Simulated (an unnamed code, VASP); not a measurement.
**Two plane-wave programs on C**

Contents of INCAR:

```
SYSTEM = C
PREC = Accurate
ENCUT = 1300
EDIFF = 1E-7
ISMEAR = 0
SIGMA = 0.1
LREAL = .FALSE.
LASPH = .TRUE.
NELM = 120
ALGO = Normal
ISIF = 3
LWAVE = .FALSE.
LCHARG = .FALSE.
GGA = PE
IBRION = 2
NSW = 90
EDIFFG = -0.04
GGA_COMPAT = .FALSE.
NELMIN = 4
```

Contents of KPOINTS:

```
Automatic mesh
0
G
  8 8 8
  0 0 0
```

The input POSCAR:

```
C
1.0
   -1.4461555100      1.4461555100      2.9533589800
    1.4461555100     -1.4461555100      2.9533589800
    1.4461555100      1.4461555100     -2.9533589800
C
4
Direct
    0.3118297000      0.8118297000      0.1236594100
    0.6881703000      0.1881703000      0.8763405900
    0.8118297000      0.6881703000      0.5000000000
    0.1881703000      0.3118297000      0.5000000000
```

Input for the unnamed code:

```yaml
crystal:
  lattice:
    - [-1.44615551, 1.44615551, 2.95335898]
    - [1.44615551, -1.44615551, 2.95335898]
    - [1.44615551, 1.44615551, -2.95335898]
  atoms:
    - { symbol: C, position: [0.3118297, 0.8118297, 0.12365941] }
    - { symbol: C, position: [0.6881703, 0.1881703, 0.87634059] }
    - { symbol: C, position: [0.8118297, 0.6881703, 0.5] }
    - { symbol: C, position: [0.1881703, 0.3118297, 0.5] }
basis:
  ecutwfc: 420
kpoints:
  mp_grid: { grid: [8, 8, 8] }
hamiltonian:
  xc: pbe
scf:
  occupations: { method: gaussian, width: 0.1 }
  lower_state_search: "off"
output:
  forces: true
  stress: true
  eigenvalues: true
relax:
  adjacent_minimum: "off"
  f_tol: 0.04
  max_steps: 70
  cell: { stress_tol: 0.4 }
```

Alike in both runs: task relaxation of cell and atoms; functional PBE; k mesh 8 × 8 × 8; occupations gaussian, width 0.1 eV; no spin polarisation.

|  | VASP | unnamed code |
| --- | --- | --- |
| version | VASP 6.6.1 | unnamed code |
| potentials or method | VASP PAW PBE potentials, release 64 (C_h) | scalar-relativistic, plane waves, PAW |
| plane-wave cutoff (eV) | 1300 | 420 |
| valence electrons in the cell | 16 | 16 |

|  | VASP | unnamed code | unnamed code less VASP |
| --- | --- | --- | --- |
| gap on the k mesh at the Fermi level, each at its own relaxed structure (eV) | none | none | - |
| relaxed volume (Å³/atom) | 9.86 | 10.68 | +0.814 |
| relaxed length of the cell vector where the two differ most in proportion (Å) | 4.399 | 4.669 | +0.2694 |

A gap of «none» marks a metal or a gap that the smearing closes. One of these differences is far larger than is usual between the two programs; its cause wasn't traced.

The k mesh is coarse, so the values compare programs but aren't converged. Noted on VASP's run: the volume moved by over 15 %.

Run times:

- unnamed code: 75 s of wall time on 1 thread of an Intel Xeon at 2.5 GHz (Skylake/Cascade Lake), started by `dft run input.yaml --threads 1 --pin off --max-ram 2560MiB --backend cpu --events-out ev --progress --plain --runs-dir out`.

Each run was timed once on a shared host, so it is rough. The unnamed code's time covers its whole relaxation, of 22 steps. The unnamed code was a development build.
